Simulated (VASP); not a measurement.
## Ti2Br2ClO2 (a cell with a defect): density of states with PBE+U

Ti2Br2ClO2 (a cell with a defect):

```xyz
7
Lattice="3.9390 0.0430 -0.0628 0.0396 3.6915 0.0456 -0.1414 0.1115 9.1758" Properties=species:S:1:pos:R:3 pbc="T T T"
Ti    0.9420    2.8789    1.1609
Ti    2.7023    1.0187    8.2470
O     0.7494    1.0796    8.6210
O     3.0602    2.7535    0.5810
Br    1.0791    0.8565    3.1981
Br    3.1111    3.0298    6.1748
Cl    2.9693    2.9314    3.6713
```

```
Program                 : VASP 6.6.1
Task                    : density of states
Functional              : PBE
Potentials or basis     : VASP PAW PBE potentials, release 64 (Ti_sv, O, Br, Cl)
Cutoff                  : 520 eV
k mesh                  : 5 × 5 × 2, shifted
Occupations             : fermi-dirac, width 0.1 eV
Spin                    : collinear spin, antiferromagnetic start
Starting moments        : [1.0, -1.0, 0.0, 0.0, 0.0, 0.0, 0.0] μB
Hubbard terms           : Ti d U = 2.06 eV
Dipole correction       : no
k mesh for the DOS      : 8 × 8 × 3
Occupations for the DOS : tetrahedron
Further INCAR settings  : ALGO = Normal; EDIFF = 1e-07; NBANDS = 42
```

| Quantity | Value |
| --- | --- |
| Net moment | 0.05 μB per cell |
| Site moments | Ti +0.91, -0.90; O +0.03, -0.03; Br -0.01, +0.01; Cl +0.02 μB |
| Valence electrons inside the program's atomic spheres | Ti 9.99; O 5.00, 5.01; Br 4.82, 4.87; Cl 5.08 |

Levels at points of the mesh, in eV from the Fermi level:
Spin up:
```tsv
k point	band 25	band 26	band 27	band 28	band 29	band 30	band 31	band 32	band 33	band 34
(0.00, 0.00, 0.00)	-1.73	-1.49	-0.64	-0.27	0.37	0.68	1.67	1.75	1.84	2.09
(0.50, 0.00, 0.00)	-2.20	-1.93	-1.40	-1.21	-0.38	1.18	1.46	1.69	1.89	2.34
(0.00, 0.50, 0.00)	-2.73	-2.14	-1.34	-0.75	-0.58	0.57	1.54	1.68	2.07	2.12
(0.50, 0.50, 0.00)	-2.59	-0.86	-0.69	0.16	0.61	1.38	1.71	1.95	2.47	2.53
```
Spin down:
```csv
k point,band 25,band 26,band 27,band 28,band 29,band 30,band 31,band 32,band 33,band 34
"(0.00, 0.00, 0.00)",-1.74,-0.78,-0.67,-0.60,0.41,0.84,1.56,1.64,1.95,2.15
"(0.50, 0.00, 0.00)",-2.20,-1.86,-1.44,-0.81,-0.42,1.58,1.66,1.89,2.02,2.10
"(0.00, 0.50, 0.00)",-2.71,-2.11,-1.33,-0.69,-0.28,0.78,1.26,1.70,2.15,2.30
"(0.50, 0.50, 0.00)",-2.56,-0.79,-0.36,0.19,0.71,1.79,1.89,2.17,2.19,2.47
```

Eigenvalues of the final occupation matrices:
| site | spin | trace | eigenvalues |
| --- | --- | --- | --- |
| site 1 d | 1 | 1.33 | 0.08 0.09 0.12 0.20 0.84 |
| site 1 d | 2 | 0.43 | 0.02 0.06 0.08 0.10 0.17 |
| site 2 d | 1 | 0.43 | 0.02 0.06 0.07 0.11 0.17 |
| site 2 d | 2 | 1.30 | 0.07 0.08 0.12 0.20 0.83 |

Run time: 10 min on 1 thread of Intel(R) Xeon(R) 6975P-C (Granite Rapids), with other jobs on the host, peak memory 0.85 GiB.

 The state reached can hang on the start; a lower one may exist.
